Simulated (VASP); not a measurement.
Set up this calculation in VASP 6.6.1, as the native input.

| Item | Value |
| --- | --- |
| Task | single point |
| Functional | r2SCAN |
| Potentials or basis | VASP PAW PBE potentials, release 64 (Cr_pv) |
| Cutoff | 440 eV |
| k mesh | 1 × 1 × 1 |
| Occupations | methfessel-paxton, width 0.05 eV |
| Spin | collinear spin, ferromagnetic start |
| Starting moments | [6.0] μB |
| Dipole correction | no |
| Further INCAR settings | ALGO = Normal; EDIFF = 1e-06; NBANDS = 16 |

The system is Cr, in a box.

```xyz
1
Lattice="8.0000 0.0000 0.0000 0.0000 8.0000 0.0000 0.0000 0.0000 8.0000" Properties=species:S:1:pos:R:3 pbc="T T T"
Cr    4.0000    4.0000    4.0000
```

One way to write it, as run:

POSCAR

```
Cr
1.0
    8.0000000000      0.0000000000      0.0000000000
    0.0000000000      8.0000000000      0.0000000000
    0.0000000000      0.0000000000      8.0000000000
Cr
1
Direct
    0.5000000000      0.5000000000      0.5000000000
```

INCAR.step1

```
SYSTEM = Cr
ALGO = Normal
EDIFF = 1E-5
ENCUT = 440
GGA = PE
GGA_COMPAT = .False.
ISMEAR = 1
ISPIN = 2
LASPH = .True.
LCHARG = .False.
LMAXMIX = 4
LREAL = .False.
LWAVE = .True.
MAGMOM = 6
NBANDS = 16
NELM = 200
PREC = Accurate
SIGMA = 0.05
```

INCAR.step2

```
SYSTEM = Cr
ALGO = Normal
EDIFF = 1E-6
ENCUT = 440
GGA_COMPAT = .False.
ISIF = 2
ISMEAR = 1
ISPIN = 2
ISTART = 1
LASPH = .True.
LCHARG = .False.
LMAXMIX = 4
LMIXTAU = .True.
LORBIT = 11
LREAL = .False.
LWAVE = .False.
MAGMOM = 6
METAGGA = R2SCAN
NBANDS = 16
NELM = 200
PREC = Accurate
SIGMA = 0.05
```

KPOINTS

```
k-points
0
Gamma
  1 1 1
  0 0 0
```

Potentials or basis: VASP PAW PBE potentials, release 64 (Cr_pv).

The run is started by

```console
$ cat potpaw_PBE.64/Cr_pv/POTCAR > POTCAR
$ cp INCAR.step1 INCAR
$ mpirun -np 1 vasp_gam > vasp.out
$ cp INCAR.step2 INCAR
$ mpirun -np 1 vasp_gam > vasp.out
```

It gave:

```yaml
Gap_between_the_frontier_levels: 2.73 eV
Net_moment: 6.00 μB per cell
Site_moments: Cr +4.63 μB
Valence_electrons_inside_the_program's_atomic_spheres: Cr 10.61
```

It took 7 min on 1 thread of Intel Xeon 8259CL, with other jobs on the host, peak memory 0.64 GiB.
